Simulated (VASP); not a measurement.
Input of a VASP 6.6.1 run:

Contents of INCAR:

```
PREC = Accurate
ENCUT = 600
EDIFF = 1E-6
ISMEAR = -1
SIGMA = 0.15
LREAL = F
LASPH = T
NELM = 120
ALGO = Normal
ISIF = 2
LWAVE = F
LCHARG = F
GGA = PE
NBANDS = 37
GGA_COMPAT = F
```

KPOINTS

```
Automatic mesh
0
Gamma
  12 12 6
  0.5 0.5 0.5
```

File POSCAR:

```
ZrTaN
1.0
    3.3363876628      0.0000000000      0.0000000000
    0.0000000000      3.3363876628      0.0000000000
    0.0000000000      0.0000000000      7.8696305945
Zr Ta N
2 2 2
Direct
    0.0000000000      0.5000000000      0.6415941992
    0.5000000000      0.0000000000      0.3584058008
    0.5000000000      0.0000000000      0.9096967099
    0.0000000000      0.5000000000      0.0903032901
    0.0000000000      0.5000000000      0.3590398856
    0.5000000000      0.0000000000      0.6409601144
```

Potentials or basis: VASP PAW PBE potentials, release 64 (Zr_sv, Ta_pv, N).

Launch:

```sh
$ cat potpaw_PBE.64/Zr_sv/POTCAR potpaw_PBE.64/Ta_pv/POTCAR potpaw_PBE.64/N/POTCAR > POTCAR
$ mpirun -np 1 vasp_std > vasp.out
```

(1) What does it give for the band gap on the k mesh?

(2) What does it give for the pressure?

(3) Estimate the largest force.

## Answers

(1) zero (bands 28 and 29 overlap by 0.71 eV).

(2) 0.2 GPa.

(3) 0.041 eV/Å.

Caveat: spin-orbit coupling is left out, which moves the levels of the heavy elements.

The PBE single point behind this (6 atoms in its input) took 5.3 min of wall time on one MPI rank of AMD EPYC 9755. The host was shared with other jobs.
